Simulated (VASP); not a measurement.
# C (P6_3/mmc) in VASP: further runs

The runs below take C through single point, with r2SCAN+rVV10, HSE06, PBE0.

All numbers are computed with VASP 6.6.1; they aren't measurements. Logs are shortened: lines on timing, memory, paths and dates and some standing lists are left out, and cuts for length are marked.

**1. The cell of the first run**

The structure is hexagonal, space group P6_3/mmc (No. 194). The conventional cell has a = 2.505 Å, b = 2.505 Å, c = 8.182 Å, α = 90.00°, β = 90.00°, γ = 120.00°. Within 2.0 Å of C (site symmetry 3m) lie 4 C at 1.53 Å. C (site symmetry 3m) has 4 C at 1.53 Å within 2.0 Å.

**2. Single point, r2SCAN+rVV10**

Contents of POSCAR:

```
C
1.0
    2.5051726443      0.0000000000      0.0000000000
   -1.2525863222      2.1695431509      0.0000000000
    0.0000000000      0.0000000000      8.1818157839
C
8
Direct
    0.6666666667      0.3333333333      0.8437500000
    0.3333333333      0.6666666667      0.3437500000
    0.6666666667      0.3333333333      0.6562500000
    0.3333333333      0.6666666667      0.1562500000
    0.0000000000      0.0000000000      0.9062500000
    0.0000000000      0.0000000000      0.4062500000
    0.0000000000      0.0000000000      0.5937500000
    0.0000000000      0.0000000000      0.0937500000
```

Contents of INCAR.step1:

```
PREC     = Accurate       # precision mode
ENCUT    = 1430           # plane-wave cutoff, eV
ISMEAR   = -1             # smearing method
SIGMA    = 0.05           # smearing width, eV
LREAL    = False          # projectors in reciprocal space
LASPH    = True           # aspherical terms in the spheres
NELM     = 120            # most SCF steps
NBANDS   = 26             # bands
GGA      = PE             # functional
ALGO     = Normal         # electronic algorithm
EDIFF    = 1E-5           # SCF threshold, eV
LWAVE    = True           # write WAVECAR
LCHARG   = False          # write CHGCAR
GGA_COMPAT= False
```

Contents of INCAR.step2:

```
PREC     = Accurate       # precision mode
ENCUT    = 1430           # plane-wave cutoff, eV
EDIFF    = 1E-6           # SCF threshold, eV
ISMEAR   = -1             # smearing method
SIGMA    = 0.05           # smearing width, eV
LREAL    = False          # projectors in reciprocal space
LASPH    = True           # aspherical terms in the spheres
NELM     = 120            # most SCF steps
ALGO     = Normal         # electronic algorithm
ISIF     = 2              # what is computed and relaxed
LWAVE    = False          # write WAVECAR
LCHARG   = False          # write CHGCAR
METAGGA  = R2SCAN         # meta-GGA
LMIXTAU  = True         
LUSE_VDW = True         
IVDW_NL  = 2            
BPARAM   = 11.95        
CPARAM   = 0.0093       
NBANDS   = 26             # bands
ISTART   = 1            
GGA_COMPAT= False
```

Contents of KPOINTS:

```
regular mesh
0
Gamma
  12 12 4
```

Potentials or basis: VASP PAW PBE potentials, release 64 (C_h).

The run is started by

```console
> cat potpaw_PBE.64/C_h/POTCAR > POTCAR
> cp INCAR.step1 INCAR
> mpirun -np 1 vasp_std > vasp.out
> cp INCAR.step2 INCAR
> mpirun -np 1 vasp_std > vasp.out
```

OUTCAR:

```text
PREC = Accurate
   ENCUT = 1430
   EDIFF = 1E-6
   ISMEAR = -1
   LREAL = False
   LASPH = True
   NELM = 120
   ISIF = 2
   METAGGA = R2SCAN
   IVDW_NL = 2
   BPARAM = 11.95
   ISTART = 1

 ion  position               nearest neighbor table
   1  0.667  0.333  0.844-
   2  0.333  0.667  0.344-
   3  0.667  0.333  0.656-
   4  0.333  0.667  0.156-
   5  0.000  0.000  0.906-
   6  0.000  0.000  0.406-
   7  0.000  0.000  0.594-
   8  0.000  0.000  0.094-

  LATTYP: Found a hexagonal cell.
 ALAT       =     2.5051726443
 C/A-ratio  =     3.2659688355

  Lattice vectors:

 A1 = (   2.5051726443,   0.0000000000,   0.0000000000)
 A2 = (  -1.2525863222,   2.1695431509,   0.0000000000)
 A3 = (   0.0000000000,   0.0000000000,   8.1818157839)

Analysis of symmetry for initial positions (statically):
=====================================================================
 Subroutine PRICEL returns:
 Original cell was already a primitive cell.

 Routine SETGRP: Setting up the symmetry group for a
 hexagonal supercell.

 Subroutine GETGRP returns: Found 24 space group operations
 (whereof 12 operations were pure point group operations)
 out of a pool of 24 trial point group operations.

The static configuration has the point symmetry D_3d.
 The point group associated with its full space group is D_6h.

Analysis of symmetry for dynamics (positions and initial velocities):
=====================================================================
 Subroutine PRICEL returns:
 Original cell was already a primitive cell.

 Routine SETGRP: Setting up the symmetry group for a
 hexagonal supercell.

 Subroutine GETGRP returns: Found 24 space group operations
 (whereof 12 operations were pure point group operations)
 out of a pool of 24 trial point group operations.

The dynamic configuration has the point symmetry D_3d.
 The point group associated with its full space group is D_6h.

 Subroutine INISYM returns: Found 24 space group operations
 (whereof 12 operations are pure point group operations),
 and found     1 'primitive' translations

----------------------------------------------------------------------------------------

                                     Primitive cell

  volume of cell :      44.4688

  direct lattice vectors                    reciprocal lattice vectors
     2.505172644  0.000000000  0.000000000     0.399174086  0.230463266  0.000000000
    -1.252586322  2.169543151  0.000000000     0.000000000  0.460926532  0.000000000
     0.000000000  0.000000000  8.181815784     0.000000000  0.000000000  0.122222258

  length of vectors
     2.505172644  2.505172644  8.181815784     0.460926532  0.460926532  0.122222258

  position of ions in fractional coordinates (direct lattice)
     0.666666667  0.333333333  0.843750000
     0.333333333  0.666666667  0.343750000
     0.666666667  0.333333333  0.656250000
     0.333333333  0.666666667  0.156250000
     0.000000000  0.000000000  0.906250000
     0.000000000  0.000000000  0.406250000
     0.000000000  0.000000000  0.593750000
     0.000000000  0.000000000  0.093750000

  ion indices of the primitive-cell ions
   primitive index   ion index
                 1           1
                 2           2
                 3           3
                 4           4
                 5           5
                 6           6
                 7           7
                 8           8

----------------------------------------------------------------------------------------

 KPOINTS: regular mesh

Automatic generation of k-mesh.
 Grid dimensions read from file:
 generate k-points for:   12   12    4

 Generating k-lattice:

  Cartesian coordinates                     Fractional coordinates (reciprocal lattice)
     0.033264507  0.019205272  0.000000000     0.083333333 -0.000000000  0.000000000
     0.000000000  0.038410544  0.000000000     0.000000000  0.083333333  0.000000000
     0.000000000  0.000000000  0.030555565     0.000000000  0.000000000  0.250000000

  Length of vectors
     0.038410544  0.038410544  0.030555565

  Shift w.r.t. Gamma in fractional coordinates (k-lattice)
     0.000000000  0.000000000  0.000000000

 Subroutine IBZKPT returns following result:
 ===========================================

 Found     57 irreducible k-points:

 Following reciprocal coordinates:
            Coordinates               Weight
  0.000000  0.000000  0.000000      1.000000
  0.083333  0.000000  0.000000      6.000000
  0.166667  0.000000  0.000000      6.000000
  0.250000  0.000000  0.000000      6.000000
  0.333333  0.000000  0.000000      6.000000
  0.416667 -0.000000  0.000000      6.000000
[... 16 lines left out ...]
  0.250000  0.000000  0.250000     12.000000
  0.333333  0.000000  0.250000     12.000000
 [... further k-points ...]
   k-points           NKPTS =     57   k-points in BZ     NKDIM =     57   number of bands    NBANDS=     26
   number of dos      NEDOS =    301   number of ions     NIONS =      8
   total plane-waves  NPLWV = 110592
   dimension x,y,z NGX =    32 NGY =   32 NGZ =  108
   dimension x,y,z NGXF=    64 NGYF=   64 NGZF=  216
   ions per type =               8
   NGX,Y,Z   is equivalent  to a cutoff of  21.24, 21.24, 21.94 a.u.
   NGXF,Y,Z  is equivalent  to a cutoff of  42.47, 42.47, 43.89 a.u.
 SYSTEM =  unknown system
   PREC   = accura    normal or accurate (medium, high low for compatibility)
   ISTART =      1    job   : 0-new  1-cont  2-samecut
   ICHARG =      0    charge: 1-file 2-atom 10-const
   ISPIN  =      1    spin polarized calculation?
   LNONCOLLINEAR =      F non collinear calculations
   LSORBIT =      F    spin-orbit coupling
   LASPH  =      T    aspherical Exc in radial PAW
   ENCUT  = 1430.0 eV 105.10 Ry   10.25 a.u.   7.72  7.72 25.23*2*pi/ulx,y,z
   NELM   =    120;   NELMIN=  2; NELMDL=  0     # of ELM steps
   EDIFF  = 0.1E-05   stopping-criterion for ELM
   LREAL  =      F    real-space projection
   EDIFFG = 0.1E-04   stopping-criterion for IOM
   NSW    =      0    number of steps for IOM
   IBRION =     -1    ionic relax: 0-MD 1-quasi-New 2-CG
   NFREE  =      0    steps in history (QN), initial steepest desc. (CG)
   ISIF   =      2    stress and relaxation
   ISYM   =      2    0-nonsym 1-usesym 2-fastsym
   POTIM  = 0.5000    time-step for ionic-motion
   TEBEG  =    0.0;   TEEND  =   0.0 temperature during run
   PSTRESS=    0.0 pullay stress
   NELECT =      32.0000    total number of electrons
   NUPDOWN=      -1.0000    fix difference up-down
   EMIN   =  10.00;   EMAX   =-10.00  energy-range for DOS
   EFERMI =   0.00;   METHOD = LEGACY
   ISMEAR =    -1;   SIGMA  =   0.05  broadening in eV -4-tet -1-fermi 0-gaus
   EFERMI_NEDOS =   21; number of points for ismear=-14 and -15
   IALGO  =     38    algorithm
   IMIX   =      4    mixing-type and parameters
     AMIX     =   0.40;   BMIX     =  1.00
     AMIX_MAG =   1.60;   BMIX_MAG =  1.00
  volume/ion in A,a.u.               =       5.56        37.51
  Fermi-wavevector in a.u.,A,eV,Ry     =   1.467032  2.772289 29.282229  2.152183
  Thomas-Fermi vector in A             =   2.582698
   LORBIT       =      0    0 simple, 1 ext, 2 COOP (PROOUT), +10 PAW based schemes
   METAGGA = R2SCAN    functional components
   LHFCALC =     F    Hartree Fock is set to
   AEXX    =    0.0000 exact exchange contribution
   IVDW_NL    =     2    kernel type
   BPARAM     =11.9500
   IVDW    =     0    specifies the selected vdW correction
   LEPSILON=     F    determine dielectric tensor
   LRPA    =     F    only Hartree local field effects (RPA)
 non-spin polarized calculation
  energy-cutoff  :     1430.00
  volume of cell :       44.47
 maximum number of plane-waves:      5505
 NGX is ok and might be reduce to    32

 number of electron      32.0000000 magnetization

 Free energy of the ion-electron system (eV)
  ---------------------------------------------------
  ext. energy  EPLUGINS =         0.00000000
  ---------------------------------------------------
  free energy    TOTEN  =       -78.39234830 eV

  energy without entropy =      -78.39234830  energy(sigma->0) =      -78.39234830

 E-fermi :  12.4246     XC(G=0): -14.4106

 val. band max:       11.3835050687   @ k =   0.0000   0.0000   0.0000
 cond. band min:      16.0468570924   @ k =   0.4167  -0.0000   0.0000
 fundamental gap:      4.6633520238
 Fermi energy:        12.4246481093

 k-point     1 :       0.0000    0.0000    0.0000
  band No.  band energies     occupation
      1     -11.7472      2.00000
      2      -9.9523      2.00000
      3      -9.9002      2.00000
      4      -5.6388      2.00000
      5      -3.0573      2.00000
      6       4.1280      2.00000
[... 18 lines left out ...]
     25      20.1549      0.00000
     26      20.1758      0.00000

 k-point     2 :       0.0833    0.0000    0.0000
  band No.  band energies     occupation
      1     -11.5665      2.00000
      2      -9.7750      2.00000
      3      -9.7220      2.00000
      4      -5.4761      2.00000
      5      -2.8931      2.00000
      6       4.2111      2.00000
[... 18 lines left out ...]
     25      20.6521      0.00000
     26      20.8061      0.00000

 k-point     3 :       0.1667    0.0000    0.0000
  band No.  band energies     occupation
      1     -11.0265      2.00000
      2      -9.2460      2.00000
      3      -9.1898      2.00000
      4      -4.9902      2.00000
      5      -2.4155      2.00000
      6       4.3482      2.00000
[... 18 lines left out ...]
     25      21.4616      0.00000
     26      22.3296      0.00000

 k-point     4 :       0.2500    0.0000    0.0000
  band No.  band energies     occupation
      1     -10.1345      2.00000
      2      -8.3752      2.00000
      3      -8.3116      2.00000
      4      -4.1901      2.00000
      5      -1.7000      2.00000
      6       2.4732      2.00000
[... 18 lines left out ...]
     25      22.7879      0.00000
     26      22.9097      0.00000
[... 496 lines left out ...]
      1     -10.9124      2.00000
      2     -10.0043      2.00000
      3      -8.2233      2.00000
      4      -5.7816      2.00000
      5      -1.4457      2.00000
      6       2.3549      2.00000
[... 18 lines left out ...]
     25      22.0848      0.00000
     26      22.4423      0.00000

 k-point    23 :       0.2500    0.0000    0.2500
  band No.  band energies     occupation
      1     -10.0213      2.00000
      2      -9.1216      2.00000
      3      -7.3610      2.00000
      4      -4.9620      2.00000
      5      -0.7846      2.00000
      6       2.3320      2.00000
[... 18 lines left out ...]
     25      22.3438      0.00000
     26      23.8491      0.00000

 k-point    24 :       0.3333    0.0000    0.2500
  band No.  band energies     occupation
      1      -8.7963      2.00000
      2      -7.9120      2.00000
      3      -6.1895      2.00000
      4      -3.8660      2.00000
      5      -0.7150      2.00000
      6       0.3924      2.00000
[... 18 lines left out ...]
     25      22.5738      0.00000
     26      24.6227      0.00000

 [... further k-points ...]

------------------------ aborting loop because EDIFF is reached ----------------------------------------

  FORCE on cell =-STRESS in cart. coord.  units (eV):
  Direction    XX          YY          ZZ          XY          YZ          ZX
  --------------------------------------------------------------------------------------
  -------------------------------------------------------------------------------------
  Total        0.3071663      0.3071663      4.1695131     -0.0000000      0.0000000     -0.0000000
  in kB       11.0669627     11.0669627    150.2243306     -0.0000000      0.0000000     -0.0000000
  external PRESSURE =      57.4527520 kB  Pullay stress =       0.0000000 kB

 VOLUME and BASIS-vectors are now :
 -----------------------------------------------------------------------------
  energy-cutoff  :     1430.00
  volume of cell :       44.47
      direct lattice vectors                 reciprocal lattice vectors
     2.505172644  0.000000000  0.000000000     0.399174086  0.230463266  0.000000000
    -1.252586322  2.169543151  0.000000000     0.000000000  0.460926532  0.000000000
     0.000000000  0.000000000  8.181815784     0.000000000  0.000000000  0.122222258

 POSITION                                       TOTAL-FORCE (eV/Angst)
 -----------------------------------------------------------------------------------
      1.25259      0.72318      6.90341         0.000000      0.000000      0.343474
     -0.00000      1.44636      2.81250        -0.000000     -0.000000      0.343474
      1.25259      0.72318      5.36932         0.000000      0.000000     -0.343474
     -0.00000      1.44636      1.27841         0.000000     -0.000000     -0.343474
      0.00000      0.00000      7.41477        -0.000000      0.000000      0.375712
      0.00000      0.00000      3.32386        -0.000000      0.000000      0.375712
      0.00000      0.00000      4.85795         0.000000      0.000000     -0.375712
      0.00000      0.00000      0.76705        -0.000000     -0.000000     -0.375712
 -----------------------------------------------------------------------------------
    total drift:                                0.000000     -0.000000      0.000000

  FREE ENERGIE OF THE ION-ELECTRON SYSTEM (eV)
  ---------------------------------------------------
  free  energy   TOTEN  =       -78.3923482992 eV

  energy  without entropy=      -78.3923482992  energy(sigma->0) =      -78.39234830
```

Run time: 12 min. Hardware: 1 thread of Intel Xeon Platinum 8488C (Sapphire Rapids), shared host; peak memory 0.86 GiB.

Results:

```yaml
Free_energy: -78.3923 eV
Pressure: 5.7 GPa
Largest_force: 0.376 eV/Å
Band_gap_on_the_k_mesh: 4.66 eV (least direct gap 5.48 eV)
```

Forces in eV/Å, atoms in the order of the input:
```
C    0.000  0.000  0.343
C    0.000  0.000  0.343
C    0.000  0.000 -0.343
C    0.000  0.000 -0.343
C    0.000  0.000  0.376
C    0.000  0.000  0.376
C    0.000  0.000 -0.376
C    0.000  0.000 -0.376
```

Caveat: the stress differs along the axes, from 1 to 15 GPa; the PAW data sets were made with another functional, which shifts forces and pressure a little. r2SCAN opens gaps a little over a GGA but as a rule still falls short of measured ones.

(Part 1 of 2 ends here.)
